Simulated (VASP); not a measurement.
# Ge in VASP: single point with PBEsol

Aim: the single point of Ge with PBEsol.

Everything below comes from runs of VASP 6.6.1. Logs are shortened: lines on timing, memory, paths and dates and some standing lists are left out, and cuts for length are marked.

## 1. The cell of the first run

The cell holds a disordered packing, 64 atoms: a = 11.465 Å, b = 11.465 Å, c = 11.465 Å, α = 90.00°, β = 90.00°, γ = 90.00°.

## 2. Single point, PBEsol

Contents of INCAR:

```
PREC = Accurate
ENCUT = 520
EDIFF = 1E-7
ISMEAR = -1
SIGMA = 0.05
LREAL = Auto
LASPH = T
NELM = 80
ALGO = Normal
ISIF = 2
LWAVE = F
LCHARG = T
GGA = PS
LELF = T
LVHAR = T
NBANDS = 486
NCORE = 4
```

Contents of KPOINTS:

```
regular mesh
0
Gamma
  1 1 1
```

Contents of POSCAR:

```
Ge
1.0
   11.4646960000      0.0000000000      0.0000000000
    0.0000000000     11.4646960000      0.0000000000
    0.0000000000      0.0000000000     11.4646960000
Ge
64
Direct
    0.0924280000      0.0457800000      0.9518470000
    0.0268650000      0.9431820000      0.6195100000
    0.9566240000      0.7115350000      0.0953170000
    0.1842340000      0.7100600000      0.3588890000
    0.4083190000      0.9619530000      0.8281790000
    0.4633350000      0.9091360000      0.5065670000
    0.4490770000      0.4630460000      0.1426390000
    0.4645630000      0.2272800000      0.3771710000
    0.0707170000      0.2563600000      0.3543630000
    0.2659880000      0.1966370000      0.6300690000
    0.2583850000      0.5140560000      0.0165200000
    0.1991590000      0.6612450000      0.8536370000
    0.5357310000      0.1489890000      0.8934740000
    0.6393050000      0.0493410000      0.5894580000
    0.6855690000      0.5249640000      0.3469040000
    0.7215900000      0.4054620000      0.5239350000
    0.2458740000      0.1220300000      0.0919480000
    0.3296720000      0.0763870000      0.4584080000
    0.2204330000      0.8563640000      0.1762530000
    0.4877030000      0.5996170000      0.4024970000
    0.5938580000      0.3394170000      0.0111420000
    0.9160330000      0.3132250000      0.5358450000
    0.5693560000      0.6554560000      0.0783800000
    0.7650050000      0.7677810000      0.6153140000
    0.3757390000      0.4199590000      0.3511270000
    0.2085160000      0.3637720000      0.4920790000
    0.3828810000      0.9585330000      0.0444480000
    0.3660420000      0.7541150000      0.7418720000
    0.8091270000      0.2195210000      0.1660080000
    0.0487770000      0.4699350000      0.6218320000
    0.7674520000      0.8674620000      0.9269410000
    0.9042900000      0.1282880000      0.6713320000
    0.1782970000      0.0625570000      0.2978270000
    0.2059030000      0.0078190000      0.7501160000
    0.1162390000      0.5854120000      0.1753730000
    0.2198410000      0.3956440000      0.7941300000
    0.7545360000      0.9618980000      0.1562410000
    0.7405970000      0.0923870000      0.8231770000
    0.7671280000      0.4483120000      0.1471660000
    0.6826630000      0.5490770000      0.6821370000
    0.6544460000      0.1390950000      0.3101610000
    0.4429740000      0.2837680000      0.7343200000
    0.4001220000      0.7884810000      0.3236650000
    0.4325630000      0.6289380000      0.9103750000
    0.8232130000      0.9682550000      0.4982200000
    0.8719000000      0.0745470000      0.9976440000
    0.8206180000      0.6835180000      0.4124570000
    0.7811040000      0.6270000000      0.9796650000
    0.9822720000      0.4272360000      0.2497060000
    0.0871780000      0.2094090000      0.7825940000
    0.8903260000      0.8278130000      0.2649810000
    0.9284360000      0.8217850000      0.7792630000
    0.3336870000      0.3013950000      0.9781320000
    0.5708130000      0.2553550000      0.5615240000
    0.5460150000      0.8672720000      0.1520020000
    0.5288820000      0.7067790000      0.5955560000
    0.0045720000      0.5630180000      0.4235110000
    0.8791030000      0.6045590000      0.7699290000
    0.0611080000      0.8960500000      0.3831950000
    0.0758740000      0.8194720000      0.9520210000
    0.8742170000      0.1480820000      0.3726410000
    0.5415590000      0.4616010000      0.8265650000
    0.6423170000      0.9237410000      0.3700980000
    0.6157350000      0.9005390000      0.7541630000
```

Potentials or basis: VASP PAW PBE potentials, release 64 (Ge_d).

Launch:

```bash
> cat potpaw_PBE.64/Ge_d/POTCAR > POTCAR
> mpirun -np 4 vasp_gam > vasp.out
```

OUTCAR:

```text
PREC = Accurate
   ENCUT = 520
   EDIFF = 1E-7
   ISMEAR = -1
   LREAL = Auto
   LASPH = T
   NELM = 80
   ISIF = 2
   GGA = PS

 ion  position               nearest neighbor table
   1  0.092  0.046  0.952-  17 2.54  60 2.60  46 2.60  34 2.69  50 2.70
   2  0.027  0.943  0.620-  52 2.56  32 2.61  34 2.65  45 2.73  59 2.79
   3  0.957  0.712  0.095-  60 2.47  51 2.48  35 2.51  48 2.60
   4  0.184  0.710  0.359-  59 2.57  35 2.66  43 2.66  19 2.71  57 2.76
   5  0.408  0.962  0.828-  27 2.50  34 2.54  64 2.62  28 2.63  13 2.70
   6  0.463  0.909  0.507-  18 2.52  63 2.59  43 2.61  56 2.64  14 2.75
   7  0.449  0.463  0.143-  25 2.58  21 2.65  11 2.69  23 2.70
   8  0.465  0.227  0.377-  25 2.45  54 2.46  18 2.50  41 2.52
   9  0.071  0.256  0.354-  49 2.51  26 2.55  61 2.58  33 2.62  22 2.81
  10  0.266  0.197  0.630-  18 2.51  42 2.56  26 2.57  34 2.66  50 2.70
  11  0.258  0.514  0.017-  35 2.58  12 2.61  53 2.62  44 2.68   7 2.69
  12  0.199  0.661  0.854-  28 2.54  60 2.56  11 2.61  44 2.78
  13  0.536  0.149  0.893-  38 2.57  42 2.62  21 2.65   5 2.70
  14  0.639  0.049  0.589-  54 2.51  45 2.53  64 2.56   6 2.75  63 2.90
  15  0.686  0.525  0.347-  16 2.48  47 2.50  20 2.51  39 2.62
  16  0.722  0.405  0.524-  22 2.47  54 2.48  15 2.48  40 2.49
  17  0.246  0.122  0.092-  27 2.51   1 2.54  33 2.58  53 2.64
  18  0.330  0.076  0.458-   8 2.50  10 2.51   6 2.52  33 2.54
  19  0.220  0.856  0.176-  27 2.67   4 2.71  43 2.78  33 2.79
  20  0.488  0.600  0.402-  25 2.50  15 2.51  43 2.55  56 2.58
  21  0.594  0.339  0.011-  62 2.61  13 2.65   7 2.65  39 2.82
  22  0.916  0.313  0.536-  16 2.47  30 2.55  32 2.63  61 2.70   9 2.81
  23  0.569  0.655  0.078-  44 2.50  55 2.58  48 2.70   7 2.70
  24  0.765  0.768  0.615-  47 2.60  52 2.73  45 2.74  40 2.79  64 2.79  56 2.81  58 2.89
  25  0.376  0.420  0.351-   8 2.45  20 2.50   7 2.58  26 2.59
  26  0.209  0.364  0.492-   9 2.55  10 2.57  25 2.59  30 2.65
  27  0.383  0.959  0.044-  55 2.47   5 2.50  17 2.51  19 2.67
  28  0.366  0.754  0.742-  44 2.52  12 2.54  56 2.57   5 2.63
  29  0.809  0.220  0.166-  41 2.59  61 2.62  46 2.65  39 2.68
  30  0.049  0.470  0.622-  22 2.55  57 2.56  26 2.65  36 2.91
  31  0.767  0.867  0.927-  52 2.56  64 2.66  46 2.78  48 2.83  37 2.85  38 2.86
  32  0.904  0.128  0.671-  38 2.59   2 2.61  50 2.62  22 2.63  45 2.86
  33  0.178  0.063  0.298-  59 2.53  18 2.54  17 2.58   9 2.62  19 2.79
  34  0.206  0.008  0.750-   5 2.54   2 2.65  10 2.66   1 2.69  50 2.71
  35  0.116  0.585  0.175-   3 2.51  49 2.52  11 2.58   4 2.66
  36  0.220  0.396  0.794-  50 2.62  53 2.71  30 2.91
  37  0.755  0.962  0.156-  51 2.52  46 2.60  55 2.63  63 2.80  31 2.85
  38  0.741  0.092  0.823-  46 2.51  13 2.57  32 2.59  64 2.74  31 2.86
  39  0.767  0.448  0.147-  15 2.62  29 2.68  49 2.74  48 2.81  21 2.82
  40  0.683  0.549  0.682-  16 2.49  62 2.52  58 2.55  56 2.71  24 2.79
  41  0.654  0.139  0.310-   8 2.52  63 2.57  29 2.59  61 2.62
  42  0.443  0.284  0.734-  54 2.49  10 2.56  62 2.56  13 2.62
  43  0.400  0.788  0.324-  20 2.55   6 2.61   4 2.66  55 2.74  19 2.78
  44  0.433  0.629  0.910-  62 2.48  23 2.50  28 2.52  11 2.68  12 2.78
  45  0.823  0.968  0.498-  14 2.53  61 2.58  63 2.59   2 2.73  24 2.74  32 2.86
  46  0.872  0.075  0.998-  38 2.51   1 2.60  37 2.60  29 2.65  31 2.78
  47  0.821  0.684  0.412-  51 2.50  15 2.50  57 2.52  24 2.60
  48  0.781  0.627  0.980-   3 2.60  58 2.67  23 2.70  39 2.81  31 2.83
  49  0.982  0.427  0.250-   9 2.51  35 2.52  57 2.54  39 2.74
  50  0.087  0.209  0.783-  32 2.62  36 2.62  10 2.70   1 2.70  34 2.71
  51  0.890  0.828  0.265-   3 2.48  47 2.50  59 2.51  37 2.52
  52  0.928  0.822  0.779-  58 2.56  31 2.56   2 2.56  60 2.60  24 2.73
  53  0.334  0.301  0.978-  11 2.62  17 2.64  36 2.71
  54  0.571  0.255  0.562-   8 2.46  16 2.48  42 2.49  14 2.51
  55  0.546  0.867  0.152-  27 2.47  23 2.58  37 2.63  43 2.74  63 2.81
  56  0.529  0.707  0.596-  28 2.57  20 2.58   6 2.64  40 2.71  24 2.81
  57  0.005  0.563  0.424-  47 2.52  49 2.54  30 2.56   4 2.76
  58  0.879  0.605  0.770-  40 2.55  52 2.56  48 2.67  24 2.89
  59  0.061  0.896  0.383-  51 2.51  33 2.53   4 2.57   2 2.79
  60  0.076  0.819  0.952-   3 2.47  12 2.56   1 2.60  52 2.60
  61  0.874  0.148  0.373-   9 2.58  45 2.58  29 2.62  41 2.62  22 2.70
  62  0.542  0.462  0.827-  44 2.48  40 2.52  42 2.56  21 2.61
  63  0.642  0.924  0.370-  41 2.57   6 2.59  45 2.59  37 2.80  55 2.81  14 2.90
  64  0.616  0.901  0.754-  14 2.56   5 2.62  31 2.66  38 2.74  24 2.79

  LATTYP: Found a simple cubic cell.
 ALAT       =    11.4646960000

  Lattice vectors:

 A1 = (  11.4646960000,   0.0000000000,   0.0000000000)
 A2 = (   0.0000000000,  11.4646960000,   0.0000000000)
 A3 = (   0.0000000000,   0.0000000000,  11.4646960000)

Analysis of symmetry for initial positions (statically):
=====================================================================
 Subroutine PRICEL returns:
 Original cell was already a primitive cell.

[... 196 lines left out ...]
 ===========================================

 Found      1 irreducible k-points:

 Following reciprocal coordinates:
            Coordinates               Weight
  0.000000  0.000000  0.000000      1.000000
   k-points           NKPTS =      1   k-points in BZ     NKDIM =      1   number of bands    NBANDS=    486
   number of dos      NEDOS =    301   number of ions     NIONS =     64
   total plane-waves  NPLWV = 729000
   dimension x,y,z NGX =    90 NGY =   90 NGZ =   90
   dimension x,y,z NGXF=   180 NGYF=  180 NGZF=  180
   ions per type =              64
   NGX,Y,Z   is equivalent  to a cutoff of  13.05, 13.05, 13.05 a.u.
   NGXF,Y,Z  is equivalent  to a cutoff of  26.10, 26.10, 26.10 a.u.
 SYSTEM =  unknown system
   PREC   = accura    normal or accurate (medium, high low for compatibility)
   ISTART =      0    job   : 0-new  1-cont  2-samecut
   ICHARG =      2    charge: 1-file 2-atom 10-const
   ISPIN  =      1    spin polarized calculation?
   LNONCOLLINEAR =      F non collinear calculations
   LSORBIT =      F    spin-orbit coupling
   LASPH  =      T    aspherical Exc in radial PAW
   ENCUT  =  520.0 eV  38.22 Ry    6.18 a.u.  21.32 21.32 21.32*2*pi/ulx,y,z
   NELM   =     80;   NELMIN=  2; NELMDL= -5     # of ELM steps
   EDIFF  = 0.1E-06   stopping-criterion for ELM
   LREAL  =      T    real-space projection
   EDIFFG = 0.1E-05   stopping-criterion for IOM
   NSW    =      0    number of steps for IOM
   IBRION =     -1    ionic relax: 0-MD 1-quasi-New 2-CG
   NFREE  =      0    steps in history (QN), initial steepest desc. (CG)
   ISIF   =      2    stress and relaxation
   ISYM   =      2    0-nonsym 1-usesym 2-fastsym
   POTIM  = 0.5000    time-step for ionic-motion
   TEBEG  =    0.0;   TEEND  =   0.0 temperature during run
   PSTRESS=    0.0 pullay stress
   NELECT =     896.0000    total number of electrons
   NUPDOWN=      -1.0000    fix difference up-down
   EMIN   =  10.00;   EMAX   =-10.00  energy-range for DOS
   EFERMI =   0.00;   METHOD = LEGACY
   ISMEAR =    -1;   SIGMA  =   0.05  broadening in eV -4-tet -1-fermi 0-gaus
   EFERMI_NEDOS =   21; number of points for ismear=-14 and -15
   IALGO  =     38    algorithm
   IMIX   =      4    mixing-type and parameters
     AMIX     =   0.40;   BMIX     =  1.00
     AMIX_MAG =   1.60;   BMIX_MAG =  1.00
  volume/ion in A,a.u.               =      23.55       158.89
  Fermi-wavevector in a.u.,A,eV,Ry     =   1.376623  2.601440 25.784269  1.895090
  Thomas-Fermi vector in A             =   2.501851
   LORBIT       =      0    0 simple, 1 ext, 2 COOP (PROOUT), +10 PAW based schemes
   GGA     = PS    functional components
   LHFCALC =     F    Hartree Fock is set to
   AEXX    =    0.0000 exact exchange contribution
   IVDW    =     0    specifies the selected vdW correction
   LEPSILON=     F    determine dielectric tensor
   LRPA    =     F    only Hartree local field effects (RPA)
 non-spin polarized calculation
  energy-cutoff  :      520.00
  volume of cell :     1506.91
 maximum number of plane-waves:     20326
 NGX is ok and might be reduce to    90

 number of electron     895.9999986 magnetization

 Free energy of the ion-electron system (eV)
  ---------------------------------------------------
  ext. energy  EPLUGINS =         0.00000000
  ---------------------------------------------------
  free energy    TOTEN  =      -298.78160017 eV

  energy without entropy =     -298.76095836  energy(sigma->0) =     -298.77127926

 E-fermi :   4.2557     XC(G=0):  -9.9785

 val. band max:        4.0280192691   @ k =   0.0000   0.0000   0.0000
 cond. band min:       4.4603409304   @ k =   0.0000   0.0000   0.0000
 fundamental gap:      0.4323216613
 Fermi energy:         4.2556882339

 k-point     1 :       0.0000    0.0000    0.0000
  band No.  band energies     occupation
      1     -20.4837      2.00000
      2     -20.4685      2.00000
      3     -20.4560      2.00000
      4     -20.4486      2.00000
      5     -20.4280      2.00000
      6     -20.4127      2.00000
[... 452 lines left out ...]
    459       5.2850      0.00000
    460       5.3106      0.00000
 [bands above 460 left out]

------------------------ aborting loop because EDIFF is reached ----------------------------------------

  FORCE on cell =-STRESS in cart. coord.  units (eV):
  Direction    XX          YY          ZZ          XY          YZ          ZX
  --------------------------------------------------------------------------------------
  -------------------------------------------------------------------------------------
  Total      -10.9375549    -12.6454706    -11.9508185     -3.5115300      0.6254135      1.3752267
  in kB      -11.6290222    -13.4449115    -12.7063438     -3.7335274      0.6649519      1.4621679
  external PRESSURE =     -12.5934258 kB  Pullay stress =       0.0000000 kB

 VOLUME and BASIS-vectors are now :
 -----------------------------------------------------------------------------
  energy-cutoff  :      520.00
  volume of cell :     1506.91
      direct lattice vectors                 reciprocal lattice vectors
    11.464696000  0.000000000  0.000000000     0.087224293  0.000000000  0.000000000
     0.000000000 11.464696000  0.000000000     0.000000000  0.087224293  0.000000000
     0.000000000  0.000000000 11.464696000     0.000000000  0.000000000  0.087224293

 POSITION                                       TOTAL-FORCE (eV/Angst)
 -----------------------------------------------------------------------------------
      1.05966      0.52485     10.91264         0.003479      0.009110      0.006836
      0.30800     10.81329      7.10249         0.003656     -0.000251     -0.003293
     10.96740      8.15753      1.09278         0.000060      0.001094      0.006196
      2.11219      8.14062      4.11455         0.003889      0.000683     -0.001714
      4.68125     11.02850      9.49482        -0.011191     -0.016536     -0.001823
      5.31199     10.42297      5.80764        -0.005345     -0.006510     -0.008615
[... 56 lines left out ...]
      7.36397     10.59041      4.24306         0.001375      0.006511      0.006546
      7.05921     10.32441      8.64625        -0.002910      0.001863     -0.006883
 -----------------------------------------------------------------------------------
    total drift:                               -0.001782      0.001743      0.000171

  FREE ENERGIE OF THE ION-ELECTRON SYSTEM (eV)
  ---------------------------------------------------
  free  energy   TOTEN  =      -298.7816001683 eV

  energy  without entropy=     -298.7609583554  energy(sigma->0) =     -298.77127926
```

Run time: 13 min. Hardware: 4 MPI ranks of Oxide Virtual Turin-like, shared host; peak memory 0.45 GiB.

Results:

| Quantity | Value |
| --- | --- |
| Free energy | -298.7816 eV |
| Pressure | -1.3 GPa |
| Largest force | 0.026 eV/Å |

Forces on the atoms (eV/Å):
```
Ge   0.003  0.009  0.007
Ge   0.004  0.000 -0.003
Ge   0.000  0.001  0.006
Ge   0.004  0.001 -0.002
Ge  -0.011 -0.017 -0.002
Ge  -0.005 -0.007 -0.009
Ge   0.004  0.014 -0.002
Ge  -0.008  0.007  0.006
Ge  -0.010 -0.006 -0.011
Ge   0.008 -0.004  0.000
Ge   0.003  0.010  0.016
Ge   0.000  0.002 -0.011
Ge  -0.002  0.003 -0.001
Ge   0.013 -0.001  0.008
Ge  -0.001  0.002  0.008
Ge   0.005  0.008  0.004
Ge  -0.002 -0.001 -0.003
Ge   0.005 -0.001  0.000
Ge   0.000  0.003  0.008
Ge   0.008 -0.003 -0.001
Ge  -0.009  0.009 -0.006
Ge  -0.004 -0.002  0.004
Ge   0.011 -0.001 -0.013
Ge  -0.005  0.014 -0.008
Ge   0.004  0.000  0.000
Ge  -0.002 -0.009 -0.010
Ge   0.003  0.005 -0.007
Ge  -0.004 -0.005  0.007
Ge  -0.009  0.010 -0.004
Ge  -0.007  0.017 -0.001
Ge  -0.007  0.002  0.000
Ge  -0.005  0.005  0.004
Ge   0.000  0.003 -0.005
Ge   0.008  0.002 -0.005
Ge   0.002 -0.002 -0.010
Ge  -0.013 -0.003 -0.011
Ge   0.003 -0.010 -0.008
Ge   0.008 -0.004  0.007
Ge   0.011 -0.008  0.007
Ge  -0.002 -0.005  0.001
Ge  -0.003 -0.002 -0.007
Ge   0.007 -0.009  0.002
Ge   0.004  0.003  0.010
Ge   0.000  0.010 -0.001
Ge  -0.006 -0.006  0.003
Ge  -0.007  0.002  0.005
Ge  -0.003 -0.006 -0.002
Ge  -0.023 -0.013 -0.003
Ge   0.016  0.008  0.005
Ge  -0.008  0.004  0.007
Ge   0.006 -0.005 -0.005
Ge   0.005  0.005  0.001
Ge  -0.005 -0.008  0.005
Ge  -0.004  0.000 -0.008
Ge  -0.001 -0.009 -0.013
Ge  -0.007  0.001  0.001
Ge  -0.003 -0.002  0.007
Ge   0.004 -0.013  0.013
Ge  -0.001  0.004  0.000
Ge   0.002 -0.006  0.001
Ge   0.018  0.007  0.007
Ge   0.009 -0.011  0.012
Ge   0.001  0.007  0.007
Ge  -0.003  0.002 -0.007
```

Stress tensor (GPa, compression positive):
```
-1.16 -0.37  0.15
-0.37 -1.34  0.07
 0.15  0.07 -1.27
```

Caveat: the k points lie up to 0.55 Å⁻¹ apart; the PAW data sets were made with another functional, which shifts forces and pressure a little.
